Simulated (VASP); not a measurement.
# ScSi26C27 (a cell with a defect) in VASP: single point with PBE

Aim: the single point of ScSi26C27 (a cell with a defect) with PBE.

All numbers are computed with VASP 6.6.1; they aren't measurements. Logs are shortened: lines on timing, memory, paths and dates and some standing lists are left out, and cuts for length are marked.

## Step 1: The cell of the first run

The cell holds a defect, 54 atoms: a = 9.245 Å, b = 9.245 Å, c = 9.245 Å, α = 60.00°, β = 60.00°, γ = 60.00°.

## Step 2: Single point, PBE

The input, INCAR:

```
SYSTEM = ScSi26C27
PREC     = Accurate       ! precision mode
ENCUT    = 520            ! plane-wave cutoff, eV
EDIFF    = 1E-6           ! SCF threshold, eV
ISMEAR   = -1             ! smearing method
SIGMA    = 0.01           ! smearing width, eV
LREAL    = Auto         
LASPH    = .TRUE.         ! aspherical terms in the spheres
NELM     = 80             ! most SCF steps
ALGO     = Normal         ! electronic algorithm
ISIF     = 2              ! what is computed and relaxed
LWAVE    = .FALSE.        ! write WAVECAR
LCHARG   = .FALSE.        ! write CHGCAR
GGA      = PE             ! functional
NELECT   = 224.0        
NBANDS   = 144            ! bands
```

The input, KPOINTS:

```
regular mesh
0
G
  3 3 3
  0 0 0
```

The input, POSCAR:

```
ScSi26C27
1.0
    0.0000000000      6.5370000000      6.5370000000
    6.5370000000      0.0000000000      6.5370000000
    6.5370000000      6.5370000000      0.0000000000
Sc Si C
1 26 27
Direct
    0.0000000000      0.0000000000      0.0000000000
    0.0013682170      0.0013682170      0.3329842809
    0.0013682170      0.0013682170      0.6642792851
    0.0013682170      0.3329842809      0.0013682170
    0.0008603251      0.3330465583      0.3330465583
    0.0013682170      0.3329842809      0.6642792851
    0.0013682170      0.6642792851      0.0013682170
    0.0013682170      0.6642792851      0.3329842809
    0.0002610753      0.6665796416      0.6665796416
    0.3329842809      0.0013682170      0.0013682170
    0.3330465583      0.0008603251      0.3330465583
    0.3329842809      0.0013682170      0.6642792851
    0.3330465583      0.3330465583      0.0008603251
    0.3330465583      0.3330465583      0.3330465583
    0.3330019263      0.3330019263      0.6669980737
    0.3329842809      0.6642792851      0.0013682170
    0.3330019263      0.6669980737      0.3330019263
    0.3330019263      0.6669980737      0.6669980737
    0.6642792851      0.0013682170      0.0013682170
    0.6642792851      0.0013682170      0.3329842809
    0.6665796416      0.0002610753      0.6665796416
    0.6642792851      0.3329842809      0.0013682170
    0.6669980737      0.3330019263      0.3330019263
    0.6669980737      0.3330019263      0.6669980737
    0.6665796416      0.6665796416      0.0002610753
    0.6669980737      0.6669980737      0.3330019263
    0.6665796416      0.6665796416      0.6665796416
    0.0917392505      0.0917392505      0.0917392505
    0.0828289058      0.0828289058      0.4171710942
    0.0917392505      0.0917392505      0.7247822486
    0.0828289058      0.4171710942      0.0828289058
    0.0828289058      0.4171710942      0.4171710942
    0.0831227209      0.4165828171      0.7501472310
    0.0917392505      0.7247822486      0.0917392505
    0.0831227209      0.7501472310      0.4165828171
    0.0831227209      0.7501472310      0.7501472310
    0.4171710942      0.0828289058      0.0828289058
    0.4171710942      0.0828289058      0.4171710942
    0.4165828171      0.0831227209      0.7501472310
    0.4171710942      0.4171710942      0.0828289058
    0.4166555484      0.4166555484      0.4166555484
    0.4166555484      0.4166555484      0.7500333547
    0.4165828171      0.7501472310      0.0831227209
    0.4166555484      0.7500333547      0.4166555484
    0.4165828171      0.7501472310      0.7501472310
    0.7247822486      0.0917392505      0.0917392505
    0.7501472310      0.0831227209      0.4165828171
    0.7501472310      0.0831227209      0.7501472310
    0.7501472310      0.4165828171      0.0831227209
    0.7500333547      0.4166555484      0.4166555484
    0.7501472310      0.4165828171      0.7501472310
    0.7501472310      0.7501472310      0.0831227209
    0.7501472310      0.7501472310      0.4165828171
    0.7500000000      0.7500000000      0.7500000000
```

Potentials or basis: VASP PAW PBE potentials, release 64 (Sc_sv, Si, C).

Launch:

```
$ cat potpaw_PBE.64/Sc_sv/POTCAR potpaw_PBE.64/Si/POTCAR potpaw_PBE.64/C/POTCAR > POTCAR
$ mpirun -np 1 vasp_std > vasp.out
```

OUTCAR:

```text
SYSTEM = ScSi26C27
   PREC = Accurate
   ENCUT = 520
   EDIFF = 1E-6
   ISMEAR = -1
   LREAL = Auto
   LASPH = .TRUE.
   NELM = 80
   ISIF = 2
   GGA = PE
   NELECT = 224.0

 ion  position               nearest neighbor table
   1  0.000  0.000  0.000-  30 2.08  34 2.08  46 2.08  28 2.08   7 3.09   8 3.09  10 3.09  12 3.09
                            16 3.09  19 3.09  20 3.09  22 3.09   2 3.09   3 3.09   4 3.09   6 3.09
   2  0.001  0.001  0.333-  28 1.83  29 1.87  35 1.90  47 1.90   3 3.06   5 3.06  11 3.06  10 3.07
                             4 3.07  17 3.08  23 3.08  21 3.09   9 3.09   1 3.09   8 3.12  20 3.12
   3  0.001  0.001  0.664-  30 1.83  29 1.87  36 1.90  48 1.90   2 3.06   5 3.06  11 3.06   6 3.07
                            12 3.07  18 3.08  24 3.08  21 3.09   9 3.09   1 3.09   7 3.12  19 3.12
   4  0.001  0.333  0.001-  28 1.83  31 1.87  33 1.90  49 1.90   7 3.06   5 3.06  13 3.06  10 3.07
                             2 3.07  15 3.08  23 3.08  25 3.09   9 3.09   1 3.09   6 3.12  22 3.12
   5  0.001  0.333  0.333-  29 1.89  31 1.89  32 1.89  50 1.89   2 3.06   4 3.06   3 3.06   7 3.06
                             6 3.06   8 3.06  13 3.07  14 3.07  11 3.07  23 3.09  24 3.09  26 3.09
   6  0.001  0.333  0.664-  30 1.83  32 1.87  33 1.90  51 1.90   8 3.06  14 3.06   5 3.06  12 3.07
                             3 3.07  15 3.08  24 3.08  27 3.09   9 3.09   1 3.09   4 3.12  22 3.12
   7  0.001  0.664  0.001-  34 1.83  31 1.87  36 1.90  52 1.90   4 3.06   5 3.06  13 3.06   8 3.07
                            16 3.07  18 3.08  26 3.08  25 3.09   9 3.09   1 3.09   3 3.12  19 3.12
   8  0.001  0.664  0.333-  34 1.83  32 1.87  35 1.90  53 1.90   6 3.06  14 3.06   5 3.06   7 3.07
                            16 3.07  17 3.08  26 3.08  27 3.09   9 3.09   1 3.09   2 3.12  20 3.12
   9  0.000  0.667  0.667-  36 1.89  33 1.89  35 1.89  54 1.89  18 3.08  17 3.08  15 3.08  25 3.08
[... 62 lines left out ...]
  53  0.750  0.750  0.417-  26 1.89  27 1.89   8 1.90  20 1.90
  54  0.750  0.750  0.750-  27 1.89  21 1.89  25 1.89   9 1.89

  LATTYP: Found a face centered cubic cell.
 ALAT       =    13.0740000000

  Lattice vectors:

 A1 = (   0.0000000000,   6.5370000000,   6.5370000000)
 A2 = (   6.5370000000,   0.0000000000,   6.5370000000)
 A3 = (   6.5370000000,   6.5370000000,   0.0000000000)

Analysis of symmetry for initial positions (statically):
=====================================================================
 Subroutine PRICEL returns:
 Original cell was already a primitive cell.

 Routine SETGRP: Setting up the symmetry group for a
 face centered cubic supercell.

 Subroutine GETGRP returns: Found 24 space group operations
 (whereof 24 operations were pure point group operations)
 out of a pool of 48 trial point group operations.

The static configuration has the point symmetry T_d .

Analysis of symmetry for dynamics (positions and initial velocities):
=====================================================================
 Subroutine PRICEL returns:
 Original cell was already a primitive cell.

 Routine SETGRP: Setting up the symmetry group for a
 face centered cubic supercell.

 Subroutine GETGRP returns: Found 24 space group operations
 (whereof 24 operations were pure point group operations)
 out of a pool of 48 trial point group operations.

The dynamic configuration has the point symmetry T_d .

 Subroutine INISYM returns: Found 24 space group operations
 (whereof 24 operations are pure point group operations),
 and found     1 'primitive' translations

----------------------------------------------------------------------------------------

                                     Primitive cell

  volume of cell :     558.6830

  direct lattice vectors                    reciprocal lattice vectors
     0.000000000  6.537000000  6.537000000    -0.076487685  0.076487685  0.076487685
     6.537000000  0.000000000  6.537000000     0.076487685 -0.076487685  0.076487685
     6.537000000  6.537000000  0.000000000     0.076487685  0.076487685 -0.076487685

  length of vectors
     9.244714057  9.244714057  9.244714057     0.132480557  0.132480557  0.132480557

  position of ions in fractional coordinates (direct lattice)
     0.000000000  0.000000000  0.000000000
     0.001368217  0.001368217  0.332984281
     0.001368217  0.001368217  0.664279285
     0.001368217  0.332984281  0.001368217
     0.000860325  0.333046558  0.333046558
     0.001368217  0.332984281  0.664279285
[... 46 lines left out ...]
     0.750147231  0.750147231  0.416582817
[... 75 lines left out ...]
     0.044160186  0.044160186  0.044160186

  Shift w.r.t. Gamma in fractional coordinates (k-lattice)
     0.000000000  0.000000000  0.000000000

 Subroutine IBZKPT returns following result:
 ===========================================

 Found      4 irreducible k-points:

 Following reciprocal coordinates:
            Coordinates               Weight
  0.000000  0.000000  0.000000      1.000000
  0.333333  0.000000  0.000000      8.000000
  0.333333  0.333333  0.000000      6.000000
 -0.333333  0.333333  0.000000     12.000000
   k-points           NKPTS =      4   k-points in BZ     NKDIM =      4   number of bands    NBANDS=    144
   number of dos      NEDOS =    301   number of ions     NIONS =     54
   total plane-waves  NPLWV = 343000
   dimension x,y,z NGX =    70 NGY =   70 NGZ =   70
   dimension x,y,z NGXF=   140 NGYF=  140 NGZF=  140
   ions per type =               1  26  27
   NGX,Y,Z   is equivalent  to a cutoff of  12.59, 12.59, 12.59 a.u.
   NGXF,Y,Z  is equivalent  to a cutoff of  25.18, 25.18, 25.18 a.u.
 SYSTEM =  ScSi26C27
   PREC   = accura    normal or accurate (medium, high low for compatibility)
   ISTART =      0    job   : 0-new  1-cont  2-samecut
   ICHARG =      2    charge: 1-file 2-atom 10-const
   ISPIN  =      1    spin polarized calculation?
   LNONCOLLINEAR =      F non collinear calculations
   LSORBIT =      F    spin-orbit coupling
   LASPH  =      T    aspherical Exc in radial PAW
   ENCUT  =  520.0 eV  38.22 Ry    6.18 a.u.  17.19 17.19 17.19*2*pi/ulx,y,z
   NELM   =     80;   NELMIN=  2; NELMDL= -5     # of ELM steps
   EDIFF  = 0.1E-05   stopping-criterion for ELM
   LREAL  =      T    real-space projection
   EDIFFG = 0.1E-04   stopping-criterion for IOM
   NSW    =      0    number of steps for IOM
   IBRION =     -1    ionic relax: 0-MD 1-quasi-New 2-CG
   NFREE  =      0    steps in history (QN), initial steepest desc. (CG)
   ISIF   =      2    stress and relaxation
   ISYM   =      2    0-nonsym 1-usesym 2-fastsym
   POTIM  = 0.5000    time-step for ionic-motion
   TEBEG  =    0.0;   TEEND  =   0.0 temperature during run
   PSTRESS=    0.0 pullay stress
   NELECT =     224.0000    total number of electrons
   NUPDOWN=      -1.0000    fix difference up-down
   EMIN   =  10.00;   EMAX   =-10.00  energy-range for DOS
   EFERMI =   0.00;   METHOD = LEGACY
   ISMEAR =    -1;   SIGMA  =   0.01  broadening in eV -4-tet -1-fermi 0-gaus
   EFERMI_NEDOS =   21; number of points for ismear=-14 and -15
   IALGO  =     38    algorithm
   IMIX   =      4    mixing-type and parameters
     AMIX     =   0.40;   BMIX     =  1.00
     AMIX_MAG =   1.60;   BMIX_MAG =  1.00
  volume/ion in A,a.u.               =      10.35        69.82
  Fermi-wavevector in a.u.,A,eV,Ry     =   1.207172  2.281224 19.827271  1.457263
  Thomas-Fermi vector in A             =   2.342817
   LORBIT       =      0    0 simple, 1 ext, 2 COOP (PROOUT), +10 PAW based schemes
   GGA     = PE    functional components
   LHFCALC =     F    Hartree Fock is set to
   AEXX    =    0.0000 exact exchange contribution
   IVDW    =     0    specifies the selected vdW correction
   LEPSILON=     F    determine dielectric tensor
   LRPA    =     F    only Hartree local field effects (RPA)
 non-spin polarized calculation
  energy-cutoff  :      520.00
  volume of cell :      558.68
 maximum number of plane-waves:     15070
 NGX is ok and might be reduce to    70

 number of electron     224.0000004 magnetization

 Free energy of the ion-electron system (eV)
  ---------------------------------------------------
  ext. energy  EPLUGINS =         0.00000000
  ---------------------------------------------------
  free energy    TOTEN  =      -395.92690631 eV

  energy without entropy =     -395.92690631  energy(sigma->0) =     -395.92690631

 E-fermi :   8.5854     XC(G=0): -11.4038

 val. band max:        8.3003745516   @ k =  -0.3333   0.3333   0.0000
 cond. band min:       9.5563583459   @ k =   0.3333   0.3333   0.0000
 fundamental gap:      1.2559837943
 Fermi energy:         8.5853741590

 k-point     1 :       0.0000    0.0000    0.0000
  band No.  band energies     occupation
      1     -38.6770      2.00000
      2     -17.5286      2.00000
      3     -17.5286      2.00000
      4     -17.5286      2.00000
      5      -7.3598      2.00000
      6      -5.3833      2.00000
[... 497 lines left out ...]
    123      12.6087      0.00000
    124      12.7525      0.00000
 [bands above 124 left out]

------------------------ aborting loop because EDIFF is reached ----------------------------------------

  FORCE on cell =-STRESS in cart. coord.  units (eV):
  Direction    XX          YY          ZZ          XY          YZ          ZX
  --------------------------------------------------------------------------------------
  -------------------------------------------------------------------------------------
  Total       35.8698372     35.8698372     35.8698372      0.0000000      0.0000000     -0.0000000
  in kB      102.8666361    102.8666361    102.8666361      0.0000000      0.0000000     -0.0000000
  external PRESSURE =     102.8666361 kB  Pullay stress =       0.0000000 kB

 VOLUME and BASIS-vectors are now :
 -----------------------------------------------------------------------------
  energy-cutoff  :      520.00
  volume of cell :      558.68
      direct lattice vectors                 reciprocal lattice vectors
     0.000000000  6.537000000  6.537000000    -0.076487685  0.076487685  0.076487685
     6.537000000  0.000000000  6.537000000     0.076487685 -0.076487685  0.076487685
     6.537000000  6.537000000  0.000000000     0.076487685  0.076487685 -0.076487685

 POSITION                                       TOTAL-FORCE (eV/Angst)
 -----------------------------------------------------------------------------------
      0.00000      0.00000      0.00000        -0.000000     -0.000000     -0.000000
      2.18566      2.18566      0.01789        -0.005830     -0.005830      0.007194
      4.35134      4.35134      0.01789         0.005830      0.005830      0.007194
      2.18566      0.01789      2.18566        -0.005830      0.007194     -0.005830
      4.35425      2.18275      2.18275        -0.003900      0.003900      0.003900
      6.51911      4.35134      2.18566        -0.007194      0.005830     -0.005830
[... 46 lines left out ...]
      7.62691      7.62691      9.80742         0.004886      0.004886      0.010845
      9.80550      9.80550      9.80550        -0.000000     -0.000000     -0.000000
 -----------------------------------------------------------------------------------
    total drift:                                0.000001      0.000001      0.000001

  FREE ENERGIE OF THE ION-ELECTRON SYSTEM (eV)
  ---------------------------------------------------
  free  energy   TOTEN  =      -395.9269063058 eV

  energy  without entropy=     -395.9269063058  energy(sigma->0) =     -395.92690631
```

It took 19 min on 1 thread of Oxide Virtual Turin-like, shared host; peak memory 0.76 GiB.

Results:

- Free energy: -395.9269 eV
- Largest force: 0.030 eV/Å

Forces on the atoms (eV/Å):
```
Sc   0.000  0.000  0.000
Si  -0.006 -0.006  0.007
Si   0.006  0.006  0.007
Si  -0.006  0.007 -0.006
Si  -0.004  0.004  0.004
Si  -0.007  0.006 -0.006
Si   0.006  0.007  0.006
Si  -0.007 -0.006  0.006
Si  -0.007  0.007  0.007
Si   0.007 -0.006 -0.006
Si   0.004 -0.004  0.004
Si   0.006 -0.007 -0.006
Si   0.004  0.004 -0.004
Si  -0.004 -0.004 -0.004
Si   0.000  0.000 -0.009
Si   0.006 -0.006 -0.007
Si   0.000 -0.009  0.000
Si   0.009  0.000  0.000
Si   0.007  0.006  0.006
Si  -0.006 -0.007  0.006
Si   0.007 -0.007  0.007
Si  -0.006  0.006 -0.007
Si  -0.009  0.000  0.000
Si   0.000  0.009  0.000
Si   0.007  0.007 -0.007
Si   0.000  0.000  0.009
Si  -0.007 -0.007 -0.007
C    0.017  0.017  0.017
C    0.000  0.000 -0.009
C   -0.017 -0.017  0.017
C    0.000 -0.009  0.000
C    0.009  0.000  0.000
C    0.005 -0.005 -0.011
C   -0.017  0.017 -0.017
C    0.005 -0.011 -0.005
C    0.011 -0.005 -0.005
C   -0.009  0.000  0.000
C    0.000  0.009  0.000
C   -0.005  0.005 -0.011
C    0.000  0.000  0.009
C   -0.004 -0.004 -0.004
C    0.004  0.004 -0.004
C   -0.005 -0.011  0.005
C    0.004 -0.004  0.004
C    0.011  0.005  0.005
C    0.017 -0.017 -0.017
C   -0.011  0.005 -0.005
C   -0.005  0.011 -0.005
C   -0.011 -0.005  0.005
C   -0.004  0.004  0.004
C    0.005  0.011  0.005
C   -0.005 -0.005  0.011
C    0.005  0.005  0.011
C    0.000  0.000  0.000
```

Caveat: the cell carries a net charge on a neutralising background, which shifts energy and pressure; the cell is charged against a uniform background, so pressure and absolute levels hang on convention.
